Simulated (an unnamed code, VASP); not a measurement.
MgSe in VASP and in the unnamed code

File INCAR:

```
SYSTEM = MgSe
PREC     = Accurate       ! precision mode
ENCUT    = 600            ! plane-wave cutoff, eV
EDIFF    = 1E-6           ! SCF threshold, eV
ISMEAR   = -1             ! smearing method
SIGMA    = 0.01           ! smearing width, eV
LREAL    = .FALSE.        ! projectors in reciprocal space
LASPH    = .TRUE.         ! aspherical terms in the spheres
NELM     = 120            ! most SCF steps
ALGO     = Normal         ! electronic algorithm
ISIF     = 2              ! what is computed and relaxed
LWAVE    = .FALSE.        ! write WAVECAR
LCHARG   = .FALSE.        ! write CHGCAR
GGA      = PS             ! functional
NBANDS   = 16             ! bands
GGA_COMPAT= .FALSE.
```

Contents of KPOINTS:

```
regular mesh
0
G
  7 7 4
  0 0 0
```

POSCAR

```
MgSe
1.0
    4.2354921244      0.0000000000      0.0000000000
   -2.1177460622      3.6680437772      0.0000000000
    0.0000000000      0.0000000000      6.8393648995
Mg Se
2 2
Direct
    0.6666666667      0.3333333333      0.4983122400
    0.3333333333      0.6666666667      0.9983122400
    0.6666666667      0.3333333333      0.8766877600
    0.3333333333      0.6666666667      0.3766877600
```

Input for the unnamed code:

```yaml
crystal:
  lattice:
    - [4.2354921244, 0.0, 0.0]
    - [-2.1177460622, 3.6680437772, 0.0]
    - [0.0, 0.0, 6.8393648995]
  atoms:
    - { symbol: Mg, position: [0.6666666667, 0.3333333333, 0.49831224] }
    - { symbol: Mg, position: [0.3333333333, 0.6666666667, 0.99831224] }
    - { symbol: Se, position: [0.6666666667, 0.3333333333, 0.87668776] }
    - { symbol: Se, position: [0.3333333333, 0.6666666667, 0.37668776] }
kpoints:
  mp_grid: { grid: [7, 7, 4] }
  band_path:
    path:
      - [0.0, 0.0, 0.0]
      - [0.5, 0.0, 0.0]
      - [0.3333333333, 0.3333333333, 0.0]
      - [0.0, 0.0, 0.0]
      - [0.0, 0.0, 0.5]
      - [0.5, 0.0, 0.5]
      - [0.3333333333, 0.3333333333, 0.5]
      - [0.0, 0.0, 0.5]
      - [0.5, 0.0, 0.5]
    npoints: 5
scf:
  occupations: { method: fermi_dirac, width: 0.01 }
hamiltonian:
  xc: pbesol
  pseudopotentials: { kind: all_electron, lapw: { basis_error: 0.0005 } }
output:
  forces: true
  stress: true
  eigenvalues: true
```

Change from the starting cell: volume scaled by 1.01.

Alike in both runs: task single point; functional PBEsol; k mesh 7 × 7 × 4; occupations fermi-dirac, width 0.01 eV; no spin polarisation.

|  | VASP | unnamed code |
| --- | --- | --- |
| version | VASP 6.6.1 | unnamed code |
| potentials or method | VASP PAW PBE potentials, release 64 (Mg, Se), cutoff 600 eV | all-electron LAPW, scalar-relativistic |

The unnamed code gave:

* gap on the k mesh at the Fermi level (eV): 2.48
* pressure (GPa): -0.7
* rms of the force components (eV/Å): 0.007

Task: What did VASP give for the same quantities?

Result: gap on the k mesh at the Fermi level (eV): 2.48; pressure (GPa): -0.7; rms of the force components (eV/Å): 0.006.

VASP's potentials were made for PBE, not for PBEsol. Atom by atom the forces differ by 0.000 eV/Å (rms over components). The unnamed code ran all-electron here, and VASP with PAW potentials.

Time and hardware:

- unnamed code: 62 s of wall time on 1 thread of an Arm Neoverse V1, started by `dft run input.yaml --threads 1 --pin off --max-ram 6144MiB --backend cpu --events-out ev --progress --plain --runs-dir out`.

Each time is that of a single run on a shared host, so it is rough. A time includes anything else that the run computed. The unnamed code was a development build.
